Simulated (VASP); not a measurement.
A run of VASP 6.6.1:

File INCAR:

```
SYSTEM = InSe
PREC = Accurate ; ENCUT = 520
EDIFF = 1E-7 ; ISMEAR = -1
SIGMA = 0.02 ; LREAL = .FALSE.
LASPH = .TRUE. ; NELM = 80
ALGO = Normal ; ISIF = 2
LWAVE = .FALSE. ; LCHARG = .FALSE.
GGA = PS ; NBANDS = 27
```

Contents of KPOINTS:

```
regular mesh
0
G
  9 9 8
  0 0 0
```

File POSCAR:

```
InSe
1.0
    5.8263928781     -2.0546489550      0.0000000000
    5.8263928781      2.0546489550      0.0000000000
   -1.7232330140      0.0000000000      4.7713478577
In Se
2 2
Direct
    0.8913026181      0.8913026181      0.0677997984
    0.1117967500      0.1117967500      0.9531586400
    0.6609275900      0.6609275900      0.6689556200
    0.3390724100      0.3390724100      0.3310443800
```

Potentials or basis: VASP PAW PBE potentials, release 64 (In_d, Se).

Command:

```bash
$ cat potpaw_PBE.64/In_d/POTCAR potpaw_PBE.64/Se/POTCAR > POTCAR
$ mpirun -np 1 vasp_std > vasp.out
```

Hardware: 1 thread of Intel(R) Xeon(R) Processor (Emerald Rapids), with other jobs on the host.

Problem. How long does it take, and how much memory?

Solution. Wall time 19 min on 1 thread of Intel(R) Xeon(R) Processor (Emerald Rapids), with other jobs on the host, peak memory 0.64 GiB. Counts: scf iterations 14, k points 185.
